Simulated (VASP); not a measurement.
Here is a VASP 6.6.1 calculation.

File INCAR:

```
SYSTEM = MgSe
AGGAC = 1.0 ; AGGAX = 1.0
ALDAC = 0.0 ; ALDAX = 1.0
ALGO = Normal ; EDIFF = 1E-6
ENCUT = 600 ; GGA = B5
GGA_COMPAT = .FALSE. ; ISIF = 2
ISMEAR = 0 ; LASPH = .TRUE.
LCHARG = .FALSE. ; LREAL = .FALSE.
LWAVE = .FALSE. ; NBANDS = 11
NELM = 120 ; PREC = Accurate
SIGMA = 0.05
```

Contents of KPOINTS:

```
k-points
0
G
  8 8 8
  0 0 0
```

File POSCAR:

```
MgSe
1.0
    0.0000000000      2.7716441027      2.7716441027
    2.7716441027      0.0000000000      2.7716441027
    2.7716441027      2.7716441027      0.0000000000
Mg Se
1 1
Direct
    0.0000000000      0.0000000000      0.0000000000
    0.5000000000      0.5000000000      0.5000000000
```

Potentials or basis: VASP PAW PBE potentials, release 64 (Mg, Se).

The run is started by

```console
$ cat potpaw_PBE.64/Mg/POTCAR potpaw_PBE.64/Se/POTCAR > POTCAR
$ mpirun -np 1 vasp_std > vasp.out
```

Question: Predict the band gap on the k mesh.

Answer: 1.77 eV (least direct gap 2.43 eV).

Question: Predict the pressure.

Answer: 1.1 GPa.

Caveat: the PAW data sets were made with another functional, which shifts forces and pressure a little. A hybrid or GW would open this gap; BLYP tends to underestimate it.

Run time: the BLYP single point behind this (2 atoms in its input) took 40 s (wall time) on one MPI rank of Intel Xeon 8259CL. The host was shared with other jobs.
